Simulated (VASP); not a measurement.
# Mo60S119 (a cell with a defect) in VASP: a series of runs

Runs on Mo60S119 (a cell with a defect). Level: PBE. Tasks: single point.

Everything below comes from runs of VASP 6.6.1. Logs are shortened: lines on timing, memory, paths and dates and some standing lists are left out, and cuts for length are marked.

**1. The cell of the first run**

The cell holds a defect, 179 atoms: a = 15.612 Å, b = 16.224 Å, c = 12.083 Å, α = 90.00°, β = 90.00°, γ = 90.00°.

**2. Single point, PBE**

INCAR reads:

```
ALGO = Normal
EDIFF = 1E-6
ENCUT = 400
GGA = PE
GGA_COMPAT = False
ISIF = 2
ISMEAR = -1
LASPH = True
LCHARG = False
LREAL = Auto
LUSENCCL = False
LWAVE = False
NBANDS = 872
NELECT = 1552.0
NELM = 120
PREC = Accurate
SIGMA = 0.01
```

KPOINTS reads:

```
k-points
0
Gamma
  1 1 1
```

POSCAR reads:

```
Mo60S119
1.0
   15.6116446600      0.0000001400      0.0000000000
   -0.0000001500     16.2240970400      0.0000000000
    0.0000000000      0.0000000000     12.0827026900
Mo S
60 119
Direct
   -0.0009028496      0.2214377781      0.2507484524
    0.0990393416      0.0547900437      0.2508556304
   -0.0000426594      0.1111703163      0.7507172222
    0.0999163173      0.2778300681      0.7507528103
   -0.0004569613      0.5552482198      0.2508005103
    0.0970079125      0.3898039423      0.2498264732
[... 171 lines left out ...]
    0.8002460592      0.7774081267      0.1204010425
    0.8999985234      0.9438457398      0.1203637992
```

Potentials or basis: VASP PAW PBE potentials, release 64 (Mo_sv, S).

The run is started by

```bash
$ cat potpaw_PBE.64/Mo_sv/POTCAR potpaw_PBE.64/S/POTCAR > POTCAR
$ mpirun -np 1 vasp_gam > vasp.out
```

OUTCAR:

```text
EDIFF = 1E-6
   ENCUT = 400
   GGA = PE
   ISIF = 2
   ISMEAR = -1
   LASPH = True
   LREAL = Auto
   NELECT = 1552.0
   NELM = 120
   PREC = Accurate

 ion  position               nearest neighbor table
   1  0.999  0.221  0.251-  68 2.38  64 2.38 163 2.39 159 2.39  63 2.39  67 2.39  49 3.09  50 3.12
                            13 3.12   2 3.12  54 3.12   6 3.13
   2  0.099  0.055  0.251-  91 2.39  80 2.39  84 2.39  87 2.39  63 2.39  67 2.39  13 3.09  21 3.10
                            50 3.11   9 3.11   1 3.12  14 3.13
   3  1.000  0.111  0.751-  62 2.39  66 2.39  65 2.39 157 2.39 161 2.39  61 2.39  51 3.12  52 3.12
                             4 3.12  12 3.12  60 3.12  15 3.12
   4  0.100  0.278  0.751-  89 2.39  74 2.39  85 2.39  70 2.39  65 2.39  61 2.39  52 3.12   3 3.12
                            15 3.12   7 3.12  16 3.12  19 3.12
   5  1.000  0.555  0.251-  75 2.39 171 2.39  71 2.39 167 2.39  76 2.39  72 2.40   6 3.09  53 3.11
                            58 3.12  54 3.12  10 3.14  17 3.16
   6  0.097  0.390  0.250-  75 2.38  71 2.39  95 2.40  68 2.40  99 2.40  64 2.41  18 2.94  54 3.08
                             5 3.09   1 3.13  17 3.14  13 3.20
   7  0.000  0.445  0.751-  74 2.39  70 2.39 169 2.39  73 2.39 165 2.39  69 2.39   8 3.12  56 3.12
                            55 3.12   4 3.12  52 3.12  19 3.13
   8  0.100  0.611  0.751-  69 2.39  78 2.39  97 2.39  73 2.39  82 2.39  93 2.39   7 3.12  23 3.12
                            11 3.12  56 3.12  20 3.12  19 3.12
   9  1.000  0.888  0.251-  84 2.39 175 2.39 179 2.39  80 2.39  83 2.39  79 2.39  10 3.11  57 3.11
                             2 3.11  58 3.12  50 3.12  21 3.12
  10  0.100  0.723  0.251-  83 2.39  79 2.39 107 2.39 103 2.39  76 2.39  72 2.39  22 3.08   9 3.11
                            58 3.12  21 3.12   5 3.14  17 3.16
  11  0.000  0.778  0.751-  82 2.39 177 2.39 173 2.39  81 2.39  77 2.39  78 2.39  56 3.12  23 3.12
                            60 3.12   8 3.12  59 3.12  12 3.12
  12  0.100  0.945  0.751- 105 2.39  66 2.39 101 2.39  62 2.39  81 2.39  77 2.39  23 3.12  60 3.12
                             3 3.12  11 3.12  15 3.12  24 3.12
  13  0.199  0.219  0.250-  91 2.38  87 2.39  68 2.40  88 2.40  92 2.40  64 2.41  18 2.95  14 3.08
                             2 3.09   1 3.12  25 3.14   6 3.20
  14  0.299  0.056  0.251- 108 2.39 104 2.39  91 2.39  87 2.39 115 2.39 111 2.40  13 3.08  21 3.11
                            33 3.11   2 3.13  26 3.15  25 3.16
  15  0.200  0.111  0.751-  90 2.39  89 2.39  85 2.39  86 2.39  66 2.39  62 2.39  24 3.12  27 3.12
                             4 3.12  12 3.12   3 3.12  16 3.13
  16  0.300  0.278  0.751- 113 2.39  85 2.39 109 2.39  89 2.39  94 2.39  98 2.40  19 3.12  31 3.12
                            28 3.12  27 3.12   4 3.12  15 3.13
  17  0.202  0.554  0.250-  76 2.40  72 2.40 100 2.41  96 2.41  95 2.41  99 2.41  29 3.10  18 3.10
                             6 3.14  22 3.14  10 3.16   5 3.16
  18  0.285  0.381  0.245- 122 2.19  99 2.34  92 2.34  88 2.38  95 2.38   6 2.94  13 2.95  25 3.10
                            17 3.10
  19  0.200  0.444  0.751-  97 2.39  70 2.39  93 2.39  74 2.39  94 2.39  98 2.40  16 3.12  31 3.12
                            20 3.12   4 3.12   8 3.12   7 3.13
  20  0.300  0.611  0.751-  97 2.39  93 2.39 102 2.39 106 2.39 117 2.39 120 2.40  32 3.12  31 3.12
                            19 3.12  35 3.12   8 3.12  23 3.13
  21  0.199  0.890  0.251- 107 2.39 103 2.39  84 2.39  80 2.39 108 2.40 104 2.40  22 3.09   2 3.10
                            14 3.11   9 3.12  10 3.12  33 3.13
[... 195 lines left out ...]
 178  0.800  0.777  0.120-  46 2.39  58 2.39  57 2.39
 179  0.900  0.944  0.120-   9 2.39  57 2.39  50 2.39

  LATTYP: Found a simple orthorhombic cell.
 ALAT       =    12.0827026900
 B/A-ratio  =     1.2920656132
 C/A-ratio  =     1.3427539729

  Lattice vectors:

 A1 = (   0.0000000000,   0.0000000000,  12.0827026900)
 A2 = (  15.6116446600,   0.0000001400,   0.0000000000)
 A3 = (  -0.0000001500,  16.2240970400,   0.0000000000)

Analysis of symmetry for initial positions (statically):
=====================================================================
 Subroutine PRICEL returns:
 Original cell was already a primitive cell.

 Routine SETGRP: Setting up the symmetry group for a
 simple orthorhombic supercell.

 Subroutine GETGRP returns: Found  1 space group operations
 (whereof  1 operations were pure point group operations)
 out of a pool of  8 trial point group operations.

The static configuration has the point symmetry C_1 .

Analysis of symmetry for dynamics (positions and initial velocities):
=====================================================================
 Subroutine PRICEL returns:
 Original cell was already a primitive cell.

 Routine SETGRP: Setting up the symmetry group for a
 simple orthorhombic supercell.

 Subroutine GETGRP returns: Found  1 space group operations
 (whereof  1 operations were pure point group operations)
 out of a pool of  8 trial point group operations.

The dynamic configuration has the point symmetry C_1 .

 Subroutine INISYM returns: Found  1 space group operations
 (whereof  1 operations are pure point group operations),
 and found     1 'primitive' translations

----------------------------------------------------------------------------------------

                                     Primitive cell

  volume of cell :    3060.3654

  direct lattice vectors                    reciprocal lattice vectors
    15.611644660  0.000000140  0.000000000     0.064054750  0.000000001 -0.000000000
    -0.000000150 16.224097040  0.000000000    -0.000000001  0.061636712  0.000000000
     0.000000000  0.000000000 12.082702690     0.000000000 -0.000000000  0.082762940

  length of vectors
    15.611644660 16.224097040 12.082702690     0.064054750  0.061636712  0.082762940

  position of ions in fractional coordinates (direct lattice)
     0.999097150  0.221437778  0.250748452
     0.099039342  0.054790044  0.250855630
     0.999957341  0.111170316  0.750717222
     0.099916317  0.277830068  0.750752810
     0.999543039  0.555248220  0.250800510
     0.097007912  0.389803942  0.249826473
[... 103 lines left out ...]
     0.499996136  0.055723836  0.620488246
     0.399987199  0.112524964  0.379449625
   k-points           NKPTS =      1   k-points in BZ     NKDIM =      1   number of bands    NBANDS=    872
   number of dos      NEDOS =    301   number of ions     NIONS =    179
   total plane-waves  NPLWV = 933120
   dimension x,y,z NGX =   108 NGY =  108 NGZ =   80
   dimension x,y,z NGXF=   216 NGYF=  216 NGZF=  160
   ions per type =              60 119
   NGX,Y,Z   is equivalent  to a cutoff of  11.50, 11.07, 11.01 a.u.
   NGXF,Y,Z  is equivalent  to a cutoff of  23.00, 22.13, 22.01 a.u.
 SYSTEM =  unknown system
   PREC   = accura    normal or accurate (medium, high low for compatibility)
   ISTART =      0    job   : 0-new  1-cont  2-samecut
   ICHARG =      2    charge: 1-file 2-atom 10-const
   ISPIN  =      1    spin polarized calculation?
   LNONCOLLINEAR =      F non collinear calculations
   LSORBIT =      F    spin-orbit coupling
   LASPH  =      T    aspherical Exc in radial PAW
   ENCUT  =  400.0 eV  29.40 Ry    5.42 a.u.  25.46 26.46 19.70*2*pi/ulx,y,z
   NELM   =    120;   NELMIN=  2; NELMDL= -5     # of ELM steps
   EDIFF  = 0.1E-05   stopping-criterion for ELM
   LREAL  =      T    real-space projection
   EDIFFG = 0.1E-04   stopping-criterion for IOM
   NSW    =      0    number of steps for IOM
   IBRION =     -1    ionic relax: 0-MD 1-quasi-New 2-CG
   NFREE  =      0    steps in history (QN), initial steepest desc. (CG)
   ISIF   =      2    stress and relaxation
   ISYM   =      2    0-nonsym 1-usesym 2-fastsym
   POTIM  = 0.5000    time-step for ionic-motion
   TEBEG  =    0.0;   TEEND  =   0.0 temperature during run
   PSTRESS=    0.0 pullay stress
   NELECT =    1552.0000    total number of electrons
   NUPDOWN=      -1.0000    fix difference up-down
   EMIN   =  10.00;   EMAX   =-10.00  energy-range for DOS
   EFERMI =   0.00;   METHOD = LEGACY
   ISMEAR =    -1;   SIGMA  =   0.01  broadening in eV -4-tet -1-fermi 0-gaus
   EFERMI_NEDOS =   21; number of points for ismear=-14 and -15
   IALGO  =     38    algorithm
   IMIX   =      4    mixing-type and parameters
     AMIX     =   0.40;   BMIX     =  1.00
     AMIX_MAG =   1.60;   BMIX_MAG =  1.00
  volume/ion in A,a.u.               =      17.10       115.38
  Fermi-wavevector in a.u.,A,eV,Ry     =   1.305512  2.467061 23.189259  1.704362
  Thomas-Fermi vector in A             =   2.436376
   LORBIT       =      0    0 simple, 1 ext, 2 COOP (PROOUT), +10 PAW based schemes
   GGA     = PE    functional components
   LHFCALC =     F    Hartree Fock is set to
   AEXX    =    0.0000 exact exchange contribution
   IVDW    =     0    specifies the selected vdW correction
   LEPSILON=     F    determine dielectric tensor
   LRPA    =     F    only Hartree local field effects (RPA)
 non-spin polarized calculation
  energy-cutoff  :      400.00
  volume of cell :     3060.37
 maximum number of plane-waves:     27791
 NGX is ok and might be reduce to   108

 number of electron    1552.0000383 magnetization

 Free energy of the ion-electron system (eV)
  ---------------------------------------------------
  ext. energy  EPLUGINS =         0.00000000
  ---------------------------------------------------
  free energy    TOTEN  =     -1310.27108469 eV

  energy without entropy =    -1310.26232015  energy(sigma->0) =    -1310.26670242

 E-fermi :   8.0647     XC(G=0): -11.0621

 val. band max:        8.0354288442   @ k =   0.0000   0.0000   0.0000
 cond. band min:       8.0999613724   @ k =   0.0000   0.0000   0.0000
 fundamental gap:      0.0645325282
 Fermi energy:         8.0646746790

 k-point     1 :       0.0000    0.0000    0.0000
  band No.  band energies     occupation
      1     -53.7332      2.00000
      2     -53.7250      2.00000
      3     -53.7224      2.00000
      4     -53.6312      2.00000
      5     -53.6303      2.00000
      6     -53.6197      2.00000
[... 780 lines left out ...]
    787       9.0969      0.00000
    788       9.1373      0.00000
 [bands above 788 left out]

------------------------ aborting loop because EDIFF is reached ----------------------------------------

  FORCE on cell =-STRESS in cart. coord.  units (eV):
  Direction    XX          YY          ZZ          XY          YZ          ZX
  --------------------------------------------------------------------------------------
  -------------------------------------------------------------------------------------
  Total      108.5492136    109.0570824     64.6735532      0.0028287     -0.0089661      0.0028531
  in kB       56.8282107     57.0940926     33.8582122      0.0014809     -0.0046940      0.0014937
  external PRESSURE =      49.2601718 kB  Pullay stress =       0.0000000 kB

 VOLUME and BASIS-vectors are now :
 -----------------------------------------------------------------------------
  energy-cutoff  :      400.00
  volume of cell :     3060.37
      direct lattice vectors                 reciprocal lattice vectors
    15.611644660  0.000000140  0.000000000     0.064054750  0.000000001 -0.000000000
    -0.000000150 16.224097040  0.000000000    -0.000000001  0.061636712  0.000000000
     0.000000000  0.000000000 12.082702690     0.000000000 -0.000000000  0.082762940

 POSITION                                       TOTAL-FORCE (eV/Angst)
 -----------------------------------------------------------------------------------
     15.59755      3.59263      3.02972         0.006212      0.001547     -0.000181
      1.54617      0.88892      3.03101         0.001045      0.010353      0.004749
     15.61098      1.80364      9.07069        -0.000069     -0.000399     -0.001762
      1.55986      4.50754      9.07112         0.001398      0.000990     -0.000211
     15.60451      9.00840      3.03035         0.013335     -0.007562      0.001156
      1.51445      6.32422      3.01858         0.059420     -0.048949     -0.034881
[... 171 lines left out ...]
     12.49316     12.61274      1.45477        -0.001929      0.001439      0.014996
     14.05046     15.31304      1.45432        -0.000393      0.000105      0.010562
 -----------------------------------------------------------------------------------
    total drift:                                0.004743     -0.000173     -0.006178

  FREE ENERGIE OF THE ION-ELECTRON SYSTEM (eV)
  ---------------------------------------------------
  free  energy   TOTEN  =     -1310.2710846940 eV

  energy  without entropy=    -1310.2623201458  energy(sigma->0) =    -1310.26670242
```

It took 9.3 min on 1 × NVIDIA H100 80GB with 1 thread of AMD EPYC 7R13 (Zen 3), shared host; peak memory 2.3 GiB.

Results:

- Free energy: -1310.2711 eV
- Largest force: 2.081 eV/Å

Caveat: the k points lie up to 0.52 Å⁻¹ apart; the cell carries a net charge on a neutralising background, which shifts energy and pressure; the cell is charged against a uniform background, so pressure and absolute levels hang on convention.

**3. Single point, PBE**

INCAR reads:

```
PREC = Accurate
ENCUT = 400
EDIFF = 1E-6
ISMEAR = -1
SIGMA = 0.01
LREAL = Auto
LASPH = T
NELM = 120
ALGO = Normal
ISIF = 2
LWAVE = F
LCHARG = F
GGA = PE
NBANDS = 872
GGA_COMPAT = F
LUSENCCL = F
```

KPOINTS reads:

```
regular mesh
0
Gamma
  1 1 1
```

POSCAR reads:

```
Mo60S119
1.0
   15.6116446600      0.0000001400      0.0000000000
   -0.0000001500     16.2240970400      0.0000000000
    0.0000000000      0.0000000000     12.0827026900
Mo S
60 119
Direct
   -0.0008184254      0.2215057634      0.2501157297
    0.0990077626      0.0546655376      0.2499990339
   -0.0001270195      0.1110565966      0.7500130751
    0.0997864783      0.2776836809      0.7500657951
   -0.0006209414      0.5553068364      0.2500380981
    0.0972823871      0.3899026227      0.2504682998
[... 171 lines left out ...]
    0.8002429846      0.7773812531      0.1194763322
    0.8999408741      0.9439065136      0.1194655730
```

Potentials or basis: VASP PAW PBE potentials, release 64 (Mo_sv, S).

The run is started by

```bash
$ cat potpaw_PBE.64/Mo_sv/POTCAR potpaw_PBE.64/S/POTCAR > POTCAR
$ mpirun -np 1 vasp_gam > vasp.out
```

Run time: 6.9 min. Hardware: 1 × NVIDIA H100 80GB with 1 thread of AMD EPYC 7R13 (Zen 3), shared host; peak memory 2.4 GiB.

The run converged. Its results:

```
Free energy   : -1293.7334 eV
Pressure      : 6.4 GPa
Largest force : 1.469 eV/Å
```

Stress tensor (GPa, compression positive):
```
 6.92  0.01  0.00
 0.01  7.25 -0.04
 0.00 -0.04  4.89
```

Levels at points of the mesh, in eV from the Fermi level:
| k point | band 774 | band 775 | band 776 | band 777 | band 778 | band 779 | band 780 | band 781 |
| --- | --- | --- | --- | --- | --- | --- | --- | --- |
| (0.00, 0.00, 0.00) | -1.11 | -0.99 | -0.43 | -0.02 | 0.02 | 0.29 | 0.40 | 0.46 |

Caveat: the k points lie up to 0.52 Å⁻¹ apart.

**4. Single point, PBE**

INCAR reads:

```
ALGO     = Normal         # electronic algorithm
EDIFF    = 1E-6           # SCF threshold, eV
ENCUT    = 400            # plane-wave cutoff, eV
GGA      = PE             # functional
GGA_COMPAT= F            
ISIF     = 2              # what is computed and relaxed
ISMEAR   = -1             # smearing method
LASPH    = T              # aspherical terms in the spheres
LCHARG   = F              # write CHGCAR
LREAL    = Auto         
LUSENCCL = F            
LWAVE    = F              # write WAVECAR
NBANDS   = 872            # bands
NELM     = 120            # most SCF steps
PREC     = Accurate       # precision mode
SIGMA    = 0.01           # smearing width, eV
```

KPOINTS reads:

```
k-points
0
Gamma
  1 1 1
```

POSCAR reads:

```
Mo60S119
1.0
   15.6116446600      0.0000001400      0.0000000000
   -0.0000001500     16.2240970400      0.0000000000
    0.0000000000      0.0000000000     12.0827026900
Mo S
60 119
Direct
   -0.0008130448      0.2215049621      0.2505275581
    0.0990168584      0.0546668936      0.2506527784
   -0.0001198454      0.1110581991      0.7506027610
    0.0997929479      0.2776856533      0.7505473099
   -0.0006121659      0.5553064665      0.2505998101
    0.0972864866      0.3899012050      0.2501337720
[... 171 lines left out ...]
    0.8003091531      0.7774501630      0.1202117636
    0.8999457423      0.9438899950      0.1202511588
```

The run is started by

```bash
$ cat potpaw_PBE.64/Mo_sv/POTCAR potpaw_PBE.64/S/POTCAR > POTCAR
$ mpirun -np 1 vasp_gam > vasp.out
```

It took 8.2 min on 1 × NVIDIA H100 80GB with 1 thread of AMD EPYC 7R13 (Zen 3), shared host; peak memory 2.4 GiB.

It converged, with:

```
Free energy   : -1293.7324 eV
Pressure      : 6.4 GPa
Largest force : 1.470 eV/Å
```

Stress tensor (GPa, compression positive):
```
6.92 0.01 0.00
0.01 7.25 0.04
0.00 0.04 4.89
```

Levels at points of the mesh, in eV from the Fermi level:
```tsv
k point	band 774	band 775	band 776	band 777	band 778	band 779	band 780	band 781
(0.00, 0.00, 0.00)	-1.11	-0.99	-0.43	-0.02	0.02	0.29	0.40	0.46
```

Caveat: the k points lie up to 0.52 Å⁻¹ apart.

**5. Single point, PBE**

INCAR reads:

```
PREC = Accurate
ENCUT = 400
EDIFF = 1E-6
ISMEAR = -1
SIGMA = 0.01
LREAL = Auto
LASPH = T
NELM = 120
ALGO = Normal
ISIF = 2
LWAVE = F
LCHARG = F
GGA = PE
NBANDS = 872
GGA_COMPAT = F
LUSENCCL = F
```

KPOINTS reads:

```
regular mesh
0
Gamma
  1 1 1
```

POSCAR reads:

```
Mo60S119
1.0
   15.6116446600      0.0000001400      0.0000000000
   -0.0000001500     16.2240970400      0.0000000000
    0.0000000000      0.0000000000     12.0827026900
Mo S
60 119
Direct
   -0.0005390186      0.2217032474      0.2507116229
    0.0993029909      0.0549612705      0.2509426142
   -0.0001018460      0.1110587539      0.7508899484
    0.0998660343      0.2777171497      0.7508062751
   -0.0002346913      0.5552784218      0.2507678189
    0.0988778628      0.3891933074      0.2494511433
[... 171 lines left out ...]
    0.8002452265      0.7774454170      0.1206951820
    0.8999474077      0.9439374553      0.1207217489
```

The run is started by

```bash
$ cat potpaw_PBE.64/Mo_sv/POTCAR potpaw_PBE.64/S/POTCAR > POTCAR
$ mpirun -np 1 vasp_gam > vasp.out
```

It took 6.5 min on 1 × NVIDIA H100 80GB with 1 thread of AMD EPYC 7R13 (Zen 3), shared host; peak memory 2.4 GiB.

The run converged. Its results:

```
Free energy   : -1296.0175 eV
Pressure      : 5.9 GPa
Largest force : 2.316 eV/Å
```

Stress tensor (GPa, compression positive):
```
 6.31  0.00  0.00
 0.00  6.37 -0.03
 0.00 -0.03  4.89
```

Levels at points of the mesh, in eV from the Fermi level:
```
           k point  band 775  band 776  band 777  band 778  band 779  band 780
(0.00, 0.00, 0.00)     -0.91     -0.54     -0.25      0.26      0.31      0.59
```

Caveat: the k points lie up to 0.52 Å⁻¹ apart.

**6. Overview**

| cell | pressure (GPa) | largest force (eV/Å) |
| --- | --- | --- |
| as given, atomic positions A | 6.4 | 1.47 |
| as given, atomic positions B | 6.4 | 1.47 |
| as given, atomic positions C | 5.9 | 2.32 |

Alike in all rows: task single point; level PBE; potentials or basis VASP PAW PBE potentials, release 64 (Mo_sv, S); no spin polarisation; k mesh 1 × 1 × 1; cutoff (eV) 400; smearing fermi-dirac 0.01 eV.

Caveats: all runs use coarse meshes.

Absolute energies hang on the potentials; compare differences alone.
